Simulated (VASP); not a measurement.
Wanted: the native input for a VASP 6.6.1 run.

* Task: single point
* Functional: PBE
* Dispersion: D3(BJ)
* Potentials or basis: VASP PAW PBE potentials, release 64 (Zr_sv, S, Se)
* Cutoff: 400 eV
* k mesh: 9 × 9 × 1
* Occupations: gaussian, width 0.05 eV
* Spin: no spin polarisation
* Dipole correction: yes
* Further INCAR settings: ALGO = Normal; EDIFF = 1e-06; NBANDS = 19; NELMDL = -8

The structure of ZrSeS lies in POSCAR:

```
ZrSeS
1.0
    3.7015345146      0.0000000000      0.0000000000
   -1.8507672573      3.2056229226      0.0000000000
    0.0000000000      0.0000000000     23.5961119689
Zr S Se
1 1 1
Direct
    0.0000000000      0.0000000000      0.2605226727
    0.3333333333      0.6666666667      0.3198855809
    0.6666666667      0.3333333333      0.1907093849
```

One way to write it, as run:

INCAR

```
SYSTEM = ZrSeS
ALGO     = Normal         ! electronic algorithm
DIPOL    = 0.5 0.5 0.257
EDIFF    = 1E-6           ! SCF threshold, eV
ENCUT    = 400            ! plane-wave cutoff, eV
GGA      = PE             ! functional
GGA_COMPAT= .False.      
IDIPOL   = 3            
ISIF     = 2              ! what is computed and relaxed
ISMEAR   = 0              ! smearing method
IVDW     = 12             ! dispersion correction
LASPH    = .True.         ! aspherical terms in the spheres
LCHARG   = .True.         ! write CHGCAR
LDIPOL   = .True.       
LELF     = .True.         ! ELF
LREAL    = .False.        ! projectors in reciprocal space
LVACPOTAV= .True.       
LVHAR    = .True.       
LWAVE    = .False.        ! write WAVECAR
NBANDS   = 19             ! bands
NELM     = 120            ! most SCF steps
NELMDL   = -8           
PREC     = Accurate       ! precision mode
SIGMA    = 0.05           ! smearing width, eV
```

KPOINTS

```
k-points
0
Gamma
  9 9 1
  0 0 0
```

Potentials or basis: VASP PAW PBE potentials, release 64 (Zr_sv, S, Se).

Command:

```bash
$ cat potpaw_PBE.64/Zr_sv/POTCAR potpaw_PBE.64/S/POTCAR potpaw_PBE.64/Se/POTCAR > POTCAR
$ mpirun -np 1 vasp_std > vasp.out
```

Results of the run:

```
Largest force              : 0.018 eV/Å
Band gap on the k mesh     : 0.64 eV (least direct gap 1.24 eV)
Dispersion energy per atom : -0.259 eV
```

Caveat: semilocal functionals underestimate gaps, and a narrow one can read as zero.

Wall time 71 s on 1 thread of Intel Xeon 8481C, on a shared host, peak memory 0.31 GiB.
